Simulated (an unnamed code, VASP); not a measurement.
**One calculation of Ag, two programs**

INCAR

```
PREC     = Accurate       # precision mode
ENCUT    = 520            # plane-wave cutoff, eV
EDIFF    = 1E-6           # SCF threshold, eV
ISMEAR   = 0              # smearing method
SIGMA    = 0.15           # smearing width, eV
LREAL    = F              # projectors in reciprocal space
LASPH    = T              # aspherical terms in the spheres
NELM     = 80             # most SCF steps
ALGO     = Fast           # electronic algorithm
ISIF     = 2              # what is computed and relaxed
LWAVE    = F              # write WAVECAR
LCHARG   = F              # write CHGCAR
GGA      = PS             # functional
NBANDS   = 18             # bands
```

The input KPOINTS:

```
regular mesh
0
Gamma
  22 22 14
```

The input POSCAR:

```
Ag
1.0
   -1.6125573273      1.6125573273      1.6125573273
    1.6125573273     -1.6125573273      1.6125573273
    3.2251146547      3.2251146547      0.0000000000
Ag
2
Direct
    0.0328875183     -0.0328875183      0.0000000000
    0.4671124817      0.5328875183      0.5000000000
```

Input for the unnamed code:

```yaml
crystal:
  lattice:
    - [-1.6125573273, 1.6125573273, 1.6125573273]
    - [1.6125573273, -1.6125573273, 1.6125573273]
    - [3.2251146547, 3.2251146547, 0.0]
  atoms:
    - { symbol: Ag, position: [0.0328875183, -0.0328875183, 0.0] }
    - { symbol: Ag, position: [0.4671124817, 0.5328875183, 0.5] }
basis:
  ecutwfc: 420
kpoints:
  mp_grid: { grid: [22, 22, 14] }
hamiltonian:
  xc: pbesol
scf:
  occupations: { method: gaussian, width: 0.15 }
output:
  forces: true
  stress: true
  eigenvalues: true
```

Change from the starting cell: mode 1 (-24.9 1/cm) frozen in, largest displacement +0.150 Å.

Alike in both runs: task single point; functional PBEsol; k mesh 22 × 22 × 14; occupations gaussian, width 0.15 eV; no spin polarisation.

|  | VASP | unnamed code |
| --- | --- | --- |
| version | VASP 6.6.1 | unnamed code |
| potentials or method | VASP PAW PBE potentials, release 64 (Ag) | scalar-relativistic, plane waves, PAW |
| plane-wave cutoff (eV) | 520 | 420 |
| valence electrons in the cell | 22 | 38 |

|  | VASP | unnamed code | unnamed code less VASP |
| --- | --- | --- | --- |
| gap on the k mesh at the Fermi level (eV) | none | none | - |
| pressure (GPa) | -0.2 | 0.1 | +0.29 |
| traceless stress, the component that is largest in VASP (GPa) | -0.52 | -0.53 | -0.004 |
| rms of the force components (eV/Å) | 0.006 | 0.006 | -0.0003 |

VASP's potentials were made for PBE, not for PBEsol. Atom by atom the forces differ by 0.000 eV/Å (rms over components). A gap of «none» marks a metal or a gap that the smearing closes. VASP's potentials hold 22 valence electrons a cell and the unnamed code's 38, so a difference there can come from the potentials and not from the codes.

Time and hardware:

|  | unnamed code | VASP |
| --- | --- | --- |
| wall time | 8.5 s | not given |
| run on | 2 threads | 1 core |
| processor | Intel Xeon 6975P-C (Granite Rapids) | Intel Xeon Platinum 8259CL (Skylake/Cascade Lake) |
| launch command | `dft run input.yaml --threads 2 --pin off --max-ram 5120MiB --backend cpu --events-out ev --progress --plain --runs-dir out` | `mpirun -np 1 vasp_std > vasp.out` |

Each run was timed once on a host shared with other jobs, which can slow it. A time includes anything else that the run computed. The unnamed code was a development build. These times show the scale of the cost.
